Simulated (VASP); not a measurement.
A run of VASP 6.6.1 is set up as follows.

File INCAR:

```
PREC = Accurate
ENCUT = 520
EDIFF = 1E-6
ISMEAR = 0
SIGMA = 0.15
LREAL = False
LASPH = True
NELM = 60
ALGO = Normal
ISIF = 2
LWAVE = False
LCHARG = True
GGA = PE
LELF = True
LVHAR = True
NBANDS = 16
```

Contents of KPOINTS:

```
Automatic mesh
0
Gamma
  20 10 20
```

The input POSCAR:

```
InSb
1.0
    2.9364731795      0.0000000000      0.0000000000
    0.0000000000      5.9221348778      0.0000000000
    0.0000000000      0.0000000000      2.9362114208
In Sb
1 1
Direct
    0.0000000000      0.0000000000      0.1245711321
    0.0000000000      0.5000000000      0.1254288679
```

Potentials or basis: VASP PAW PBE potentials, release 64 (In_d, Sb).

Run with:

```console
$ cat potpaw_PBE.64/In_d/POTCAR potpaw_PBE.64/Sb/POTCAR > POTCAR
$ mpirun -np 1 vasp_std > vasp.out
```

Problem. Predict the band gap on the k mesh.

Solution. Zero (band 9 reaches 13.14 eV, above the bottom of band 10 at 6.42 eV).

Problem. What does it give for the pressure?

Solution. 9.6 GPa.

Stress tensor (GPa, compression positive):
```
9.71 0.00 0.00
0.00 9.44 0.00
0.00 0.00 9.72
```

Caveat: the cell differs from its parent crystal (strain -0.050 along x and y, -0.050 along z); spin-orbit coupling is left out, which moves the levels of the heavy elements.

The PBE single point behind this (2 atoms in its input) took 5.1 min (wall time) on one MPI rank of AMD EPYC 9R45 (Zen 5). The host was shared, so the time is rough.
